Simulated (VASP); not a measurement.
# CdTe in VASP: a series of runs

Aim: see how the results for CdTe move with the level of theory and the settings. Levels: r2SCAN+rVV10, PBEsol. Tasks: single point, relaxation of cell and atoms.

Everything below comes from runs of VASP 6.6.1. Logs are shortened: lines on timing, memory, paths and dates and some standing lists are left out, and cuts for length are marked.

**1. The cell of the first run**

It takes space group F-43m (No. 216, cubic). Conventional cell: a = 6.518 Å, b = 6.518 Å, c = 6.518 Å, α = 90.00°, β = 90.00°, γ = 90.00°. Cd (site symmetry -43m) has 4 Te at 2.82 Å within 3.7 Å. Within 3.7 Å of Te (site symmetry -43m) lie 4 Cd at 2.82 Å.

**2. Single point, r2SCAN+rVV10**

POSCAR reads:

```
CdTe
1.0
    0.0000000000      3.2591149995      3.2591149995
    3.2591149995      0.0000000000      3.2591149995
    3.2591149995      3.2591149995      0.0000000000
Cd Te
1 1
Direct
    0.0000000000      0.0000000000      0.0000000000
    0.2500000000      0.2500000000      0.2500000000
```

INCAR.step1 reads:

```
SYSTEM = CdTe
PREC = Accurate
ENCUT = 520
ISMEAR = -1
SIGMA = 0.03
LREAL = .FALSE.
LASPH = .TRUE.
NELM = 80
NBANDS = 16
GGA = PE
ALGO = Normal
EDIFF = 1E-4
LWAVE = .TRUE.
LCHARG = .FALSE.
```

INCAR.step2 reads:

```
SYSTEM = CdTe
PREC = Accurate
ENCUT = 520
EDIFF = 1E-6
ISMEAR = -1
SIGMA = 0.03
LREAL = .FALSE.
LASPH = .TRUE.
NELM = 80
ALGO = Normal
ISIF = 2
LWAVE = .FALSE.
LCHARG = .TRUE.
METAGGA = R2SCAN
LMIXTAU = .TRUE.
LUSE_VDW = .TRUE.
IVDW_NL = 2
BPARAM = 11.95
CPARAM = 0.0093
LELF = .TRUE.
LVHAR = .TRUE.
NBANDS = 16
ISTART = 1
```

KPOINTS reads:

```
Automatic mesh
0
G
  6 6 6
  0 0 0
```

Potentials or basis: VASP PAW PBE potentials, release 64 (Cd, Te).

The run is started by

```bash
$ cat potpaw_PBE.64/Cd/POTCAR potpaw_PBE.64/Te/POTCAR > POTCAR
$ cp INCAR.step1 INCAR
$ mpirun -np 1 vasp_std > vasp.out
$ cp INCAR.step2 INCAR
$ mpirun -np 1 vasp_std > vasp.out
```

OUTCAR:

```text
SYSTEM = CdTe
   PREC = Accurate
   ENCUT = 520
   EDIFF = 1E-6
   ISMEAR = -1
   LREAL = .FALSE.
   LASPH = .TRUE.
   NELM = 80
   ISIF = 2
   METAGGA = R2SCAN
   IVDW_NL = 2
   BPARAM = 11.95
   ISTART = 1

 ion  position               nearest neighbor table
   1  0.000  0.000  0.000-   2 2.82   2 2.82   2 2.82   2 2.82
   2  0.250  0.250  0.250-   1 2.82   1 2.82   1 2.82   1 2.82

  LATTYP: Found a face centered cubic cell.
 ALAT       =     6.5182299990

  Lattice vectors:

 A1 = (   0.0000000000,   3.2591149995,   3.2591149995)
 A2 = (   3.2591149995,   0.0000000000,   3.2591149995)
 A3 = (   3.2591149995,   3.2591149995,   0.0000000000)

Analysis of symmetry for initial positions (statically):
=====================================================================
 Subroutine PRICEL returns:
 Original cell was already a primitive cell.

 Routine SETGRP: Setting up the symmetry group for a
 face centered cubic supercell.

 Subroutine GETGRP returns: Found 24 space group operations
 (whereof 24 operations were pure point group operations)
 out of a pool of 48 trial point group operations.

The static configuration has the point symmetry T_d .

Analysis of symmetry for dynamics (positions and initial velocities):
=====================================================================
 Subroutine PRICEL returns:
 Original cell was already a primitive cell.

 Routine SETGRP: Setting up the symmetry group for a
 face centered cubic supercell.

 Subroutine GETGRP returns: Found 24 space group operations
 (whereof 24 operations were pure point group operations)
 out of a pool of 48 trial point group operations.

The dynamic configuration has the point symmetry T_d .

 Subroutine INISYM returns: Found 24 space group operations
 (whereof 24 operations are pure point group operations),
 and found     1 'primitive' translations

----------------------------------------------------------------------------------------

                                     Primitive cell

  volume of cell :      69.2355

  direct lattice vectors                    reciprocal lattice vectors
     0.000000000  3.259114999  3.259114999    -0.153415881  0.153415881  0.153415881
     3.259114999  0.000000000  3.259114999     0.153415881 -0.153415881  0.153415881
     3.259114999  3.259114999  0.000000000     0.153415881  0.153415881 -0.153415881

  length of vectors
     4.609084634  4.609084634  4.609084634     0.265724101  0.265724101  0.265724101

[... 70 lines left out ...]
   NELM   =     80;   NELMIN=  2; NELMDL=  0     # of ELM steps
   EDIFF  = 0.1E-05   stopping-criterion for ELM
   LREAL  =      F    real-space projection
   EDIFFG = 0.1E-04   stopping-criterion for IOM
   NSW    =      0    number of steps for IOM
   IBRION =     -1    ionic relax: 0-MD 1-quasi-New 2-CG
   NFREE  =      0    steps in history (QN), initial steepest desc. (CG)
   ISIF   =      2    stress and relaxation
   ISYM   =      2    0-nonsym 1-usesym 2-fastsym
   POTIM  = 0.5000    time-step for ionic-motion
   TEBEG  =    0.0;   TEEND  =   0.0 temperature during run
   PSTRESS=    0.0 pullay stress
   NELECT =      18.0000    total number of electrons
   NUPDOWN=      -1.0000    fix difference up-down
   EMIN   =  10.00;   EMAX   =-10.00  energy-range for DOS
   EFERMI =   0.00;   METHOD = LEGACY
   ISMEAR =    -1;   SIGMA  =   0.03  broadening in eV -4-tet -1-fermi 0-gaus
   EFERMI_NEDOS =   21; number of points for ismear=-14 and -15
   IALGO  =     38    algorithm
   IMIX   =      4    mixing-type and parameters
     AMIX     =   0.40;   BMIX     =  1.00
     AMIX_MAG =   1.60;   BMIX_MAG =  1.00
  volume/ion in A,a.u.               =      34.62       233.61
  Fermi-wavevector in a.u.,A,eV,Ry     =   1.044855  1.974489 14.853776  1.091722
  Thomas-Fermi vector in A             =   2.179626
   LORBIT       =      0    0 simple, 1 ext, 2 COOP (PROOUT), +10 PAW based schemes
   METAGGA = R2SCAN    functional components
   LHFCALC =     F    Hartree Fock is set to
   AEXX    =    0.0000 exact exchange contribution
   IVDW_NL    =     2    kernel type
   BPARAM     =11.9500
   IVDW    =     0    specifies the selected vdW correction
   LEPSILON=     F    determine dielectric tensor
   LRPA    =     F    only Hartree local field effects (RPA)
 non-spin polarized calculation
  energy-cutoff  :      520.00
  volume of cell :       69.24
 maximum number of plane-waves:      1892
 NGX is ok and might be reduce to    36
   NGX = 17   NGY = 17   NGZ = 17

 number of electron      18.0000001 magnetization

 Free energy of the ion-electron system (eV)
  ---------------------------------------------------
  ext. energy  EPLUGINS =         0.00000000
  ---------------------------------------------------
  free energy    TOTEN  =       -46.00082191 eV

  energy without entropy =      -46.00082191  energy(sigma->0) =      -46.00082191

 E-fermi :   2.5505     XC(G=0):  -9.1007

 val. band max:        1.9348270022   @ k =   0.0000   0.0000   0.0000
 cond. band min:       3.1081028145   @ k =   0.0000   0.0000   0.0000
 fundamental gap:      1.1732758123
 Fermi energy:         2.5504973161

 k-point     1 :       0.0000    0.0000    0.0000
  band No.  band energies     occupation
      1      -9.4988      2.00000
      2      -6.5596      2.00000
      3      -6.5596      2.00000
      4      -6.5596      2.00000
      5      -6.2872      2.00000
      6      -6.2872      2.00000
[... 281 lines left out ...]
      3      -6.4227      2.00000
      4      -6.3357      2.00000
      5      -6.2738      2.00000
      6      -5.7234      2.00000
[... 8 lines left out ...]
     15      13.4826      0.00000
     16      13.8312      0.00000

------------------------ aborting loop because EDIFF is reached ----------------------------------------

  FORCE on cell =-STRESS in cart. coord.  units (eV):
  Direction    XX          YY          ZZ          XY          YZ          ZX
  --------------------------------------------------------------------------------------
  -------------------------------------------------------------------------------------
  Total        0.1063910      0.1063910      0.1063910      0.0000000      0.0000000      0.0000000
  in kB        2.4619903      2.4619903      2.4619903      0.0000000      0.0000000      0.0000000
  external PRESSURE =       2.4619903 kB  Pullay stress =       0.0000000 kB

 VOLUME and BASIS-vectors are now :
 -----------------------------------------------------------------------------
  energy-cutoff  :      520.00
  volume of cell :       69.24
      direct lattice vectors                 reciprocal lattice vectors
     0.000000000  3.259114999  3.259114999    -0.153415881  0.153415881  0.153415881
     3.259114999  0.000000000  3.259114999     0.153415881 -0.153415881  0.153415881
     3.259114999  3.259114999  0.000000000     0.153415881  0.153415881 -0.153415881

 POSITION                                       TOTAL-FORCE (eV/Angst)
 -----------------------------------------------------------------------------------
      0.00000      0.00000      0.00000         0.000000      0.000000      0.000000
      1.62956      1.62956      1.62956        -0.000000     -0.000000     -0.000000
 -----------------------------------------------------------------------------------
    total drift:                               -0.000001     -0.000001     -0.000001

  FREE ENERGIE OF THE ION-ELECTRON SYSTEM (eV)
  ---------------------------------------------------
  free  energy   TOTEN  =       -46.0008219114 eV

  energy  without entropy=      -46.0008219113  energy(sigma->0) =      -46.00082191
```

OUTCAR.step1:

```text
SYSTEM = CdTe
   PREC = Accurate
   ENCUT = 520
   ISMEAR = -1
   LREAL = .FALSE.
   LASPH = .TRUE.
[... 514 lines left out ...]
      0.00000      0.00000      0.00000        -0.000000     -0.000000     -0.000000
      1.62956      1.62956      1.62956         0.000000      0.000000      0.000000
 -----------------------------------------------------------------------------------
    total drift:                               -0.000000     -0.000000     -0.000000

  FREE ENERGIE OF THE ION-ELECTRON SYSTEM (eV)
  ---------------------------------------------------
  free  energy   TOTEN  =        -4.7870596708 eV

  energy  without entropy=       -4.7870595874  energy(sigma->0) =       -4.78705963
```

Wall time 66 s (1 thread of Intel Xeon 6975P-C (Granite Rapids), shared host); peak memory 0.4 GiB.

What came out:

```
Free energy            : -46.0008 eV
Pressure               : 0.2 GPa
Band gap on the k mesh : 1.17 eV, direct
```

Caveat: the PAW data sets were made with another functional, which shifts forces and pressure a little; spin-orbit coupling is left out, which moves the levels of the heavy elements.

**3. Relaxation of cell and atoms, r2SCAN+rVV10**

This run uses another cell than the first one, of 34.21 Å³/atom, 0.988 times its volume.

POSCAR reads:

```
CdTe
1.0
    0.0000000000      3.2461194264      3.2461194264
    3.2461194264      0.0000000000      3.2461194264
    3.2461194264      3.2461194264      0.0000000000
Cd Te
1 1
Direct
    0.0000000000      0.0000000000      0.0000000000
    0.2500000000      0.2500000000      0.2500000000
```

INCAR.step1 reads:

```
SYSTEM = CdTe
PREC = Accurate
ENCUT = 600
ISMEAR = -1
SIGMA = 0.03
LREAL = .False.
LASPH = .True.
NELM = 80
GGA = PE
ALGO = Normal
EDIFF = 1E-4
LWAVE = .True.
LCHARG = .False.
```

INCAR.step2 reads:

```
SYSTEM = CdTe
PREC = Accurate
ENCUT = 600
EDIFF = 1E-6
ISMEAR = -1
SIGMA = 0.03
LREAL = .False.
LASPH = .True.
NELM = 80
ALGO = Normal
ISIF = 3
LWAVE = .False.
LCHARG = .False.
METAGGA = R2SCAN
LMIXTAU = .True.
LUSE_VDW = .True.
IVDW_NL = 2
BPARAM = 11.95
CPARAM = 0.0093
IBRION = 2
NSW = 100
EDIFFG = -0.01
ISTART = 1
```

KPOINTS reads:

```
regular mesh
0
Gamma
  6 6 6
  0 0 0
```

Potentials or basis: VASP PAW PBE potentials, release 64 (Cd, Te).

The run is started by

```bash
$ cat potpaw_PBE.64/Cd/POTCAR potpaw_PBE.64/Te/POTCAR > POTCAR
$ cp INCAR.step1 INCAR
$ mpirun -np 1 vasp_std > vasp.out
$ cp INCAR.step2 INCAR
$ mpirun -np 1 vasp_std > vasp.out
```

Run time: 4.8 min. Hardware: 1 thread of Intel Xeon 6975P-C (Granite Rapids), shared host; peak memory 0.49 GiB.

Results (log left out):

```
Free energy                            : -46.0012 eV
Relaxed volume                         : 34.77 Å³/atom
Relaxed cell                           : a = 4.616 Å, b = 4.616 Å, c = 4.616 Å, α = 60.00°, β = 60.00°, γ = 60.00°
Space group after relaxing (to 0.05 Å) : F-43m (No. 216)
Energy gained by relaxing              : 1.3 meV/atom
Ionic steps                            : 3
Pressure after relaxing                : 0.0 GPa
Band gap on the k mesh                 : 1.16 eV, direct
```

Step by step:
| step | energy change (eV) | largest force (eV/Å) | pressure (GPa) | volume (Å³) |
| --- | --- | --- | --- | --- |
| 1 | 0.0000 | 0.0000 | 0.74 | 68.41 |
| 2 | -0.0022 | 0.0000 | -0.26 | 70.00 |
| 3 | -0.0026 | 0.0000 | 0.01 | 69.55 |

Final structure:
```cif
data_structure
_symmetry_space_group_name_H-M 'P 1'
_symmetry_Int_Tables_number 1
_cell_length_a 4.6160
_cell_length_b 4.6160
_cell_length_c 4.6160
_cell_angle_alpha 60.000
_cell_angle_beta 60.000
_cell_angle_gamma 60.000
_cell_volume 69.55
loop_
_atom_site_label
_atom_site_type_symbol
_atom_site_fract_x
_atom_site_fract_y
_atom_site_fract_z
_atom_site_occupancy
Cd1 Cd 0.00000 0.00000 0.00000 1
Te1 Te 0.25000 0.25000 0.25000 1
```

Levels at points of the mesh, in eV from the valence-band top:
```csv
k point,band 7,band 8,band 9,band 10,band 11,band 12
"(0.00, 0.00, 0.00)",0.00,0.00,0.00,1.16,5.02,5.02
"(0.50, 0.00, 0.00)",-4.39,-0.76,-0.76,2.17,5.56,5.56
"(0.50, 0.50, 0.00)",-4.26,-1.85,-1.85,2.84,2.95,9.26
```

Caveat: the PAW data sets were made with another functional, which shifts forces and pressure a little; spin-orbit coupling is left out, which moves the levels of the heavy elements. r2SCAN opens gaps a little over a GGA but as a rule still falls short of measured ones.

**4. Single point, PBEsol**

INCAR reads:

```
SYSTEM = CdTe
ALGO = Normal ; EDIFF = 1E-6
ENCUT = 520 ; GGA = PS
ISIF = 2 ; ISMEAR = -1
LASPH = .True. ; LCHARG = .True.
LELF = .True. ; LREAL = Auto
LVHAR = .True. ; LWAVE = .False.
NBANDS = 86 ; NELM = 80
PREC = Accurate ; SIGMA = 0.05
```

KPOINTS reads:

```
k-points
0
Gamma
  2 2 2
  0 0 0
```

POSCAR reads:

```
CdTe
1.0
    0.0017023125      6.5025016240      6.5034045706
    6.5015026972      0.0021482998      6.5029388906
    6.5020877221      6.5026149032      0.0015470013
Cd Te
8 8
Direct
   -0.0010935773      0.0001869377      0.0004201652
   -0.0021401850      0.0007279790      0.5002109162
   -0.0019020042      0.5008432299      0.0003916615
   -0.0017979173      0.4999889090      0.5014068931
    0.4984633254      0.0005521173      0.0013256462
    0.4984142232      0.0006022572      0.5012518896
    0.4976963895      0.5002309939      0.0012579709
    0.4983813927      0.5011229798      0.5005687201
    0.1233721128      0.1256794132      0.1253955410
    0.1233755925      0.1251356832      0.6256035078
    0.1229389925      0.6252138149      0.1261928090
    0.1233370899      0.6256590947      0.6255234177
    0.6235923598      0.1252862908      0.1261262276
    0.6230264859      0.1258913732      0.6260949066
    0.6231206912      0.6255405091      0.1257119533
    0.6232354354      0.6255038934      0.6261358234
```

The run is started by

```bash
$ cat potpaw_PBE.64/Cd/POTCAR potpaw_PBE.64/Te/POTCAR > POTCAR
$ mpirun -np 1 vasp_std > vasp.out
```

It took 6.4 min on 1 thread of Intel Xeon 6975P-C (Granite Rapids), shared host; peak memory 0.79 GiB.

It converged, with:

```yaml
Free_energy: -43.3999 eV
Pressure: 0.1 GPa
Largest_force: 0.011 eV/Å
Band_gap_on_the_k_mesh: 0.62 eV
```

Forces on the atoms (eV/Å):
```
Cd   0.007 -0.002 -0.004
Cd   0.005  0.009  0.004
Cd   0.001  0.005 -0.002
Cd  -0.001 -0.003  0.005
Cd  -0.004 -0.006 -0.001
Cd  -0.003 -0.004 -0.001
Cd  -0.001  0.003  0.008
Cd  -0.003  0.003 -0.005
Te  -0.002 -0.002  0.003
Te  -0.006 -0.003 -0.002
Te   0.002 -0.001 -0.006
Te  -0.001 -0.002  0.000
Te  -0.001  0.006  0.002
Te   0.006  0.000  0.000
Te  -0.004 -0.003  0.000
Te   0.004  0.001 -0.001
```

Levels at points of the mesh, in eV from the valence-band top:
```tsv
k point	band 68	band 69	band 70	band 71	band 72	band 73	band 74	band 75	band 76	band 77
(0.00, 0.00, 0.00)	-0.77	-0.77	0.00	0.00	0.00	0.62	1.70	1.71	1.71	1.71
(0.50, 0.00, 0.00)	-1.37	-0.43	-0.43	-0.43	-0.43	1.88	1.88	2.87	2.87	2.87
(0.00, 0.50, 0.00)	-1.37	-0.43	-0.43	-0.43	-0.43	1.88	1.88	2.87	2.87	2.87
(0.50, 0.50, 0.00)	-1.08	-0.81	-0.81	-0.80	-0.80	2.86	2.86	3.04	3.04	3.04
(0.00, 0.00, 0.50)	-1.37	-0.43	-0.43	-0.43	-0.43	1.88	1.88	2.87	2.87	2.87
(0.50, 0.00, 0.50)	-1.09	-0.81	-0.81	-0.81	-0.80	2.86	2.86	3.04	3.04	3.04
(0.00, 0.50, 0.50)	-1.09	-0.81	-0.81	-0.81	-0.80	2.86	2.86	3.04	3.04	3.04
(0.50, 0.50, 0.50)	-1.37	-0.43	-0.43	-0.43	-0.43	1.88	1.88	2.87	2.87	2.87
```

Caveat: the PAW data sets were made with another functional, which shifts forces and pressure a little; spin-orbit coupling is left out, which moves the levels of the heavy elements.

**5. The runs side by side**

| task | level | cell | k mesh | cutoff (eV) | smearing | gap on the mesh (eV) | pressure (GPa) |
| --- | --- | --- | --- | --- | --- | --- | --- |
| single point | r2SCAN+rVV10 | a = 4.609 Å, angles 60.0°, 2 atoms | 6 × 6 × 6 | 520 | fermi-dirac 0.03 eV | 1.17 | 0.2 |
| relaxation of cell and atoms | r2SCAN+rVV10 | relaxed from a = 4.591 Å, angles 60.0°, 2 atoms | 6 × 6 × 6 | 600 | fermi-dirac 0.03 eV | 1.16 | 0.0 |
| single point | PBEsol | a = 9.197, b = 9.196, c = 9.196 Å, angles 60.0°, 16 atoms | 2 × 2 × 2 | 520 | fermi-dirac 0.05 eV | 0.62 | 0.1 |

Alike in all rows: potentials or basis VASP PAW PBE potentials, release 64 (Cd, Te); no spin polarisation.

Caveats: the PAW data sets were made with another functional, which shifts forces and pressure a little; spin-orbit coupling is left out, which moves the levels of the heavy elements.

Total energies depend on the potentials used, so only differences within one code and one set of settings carry meaning.
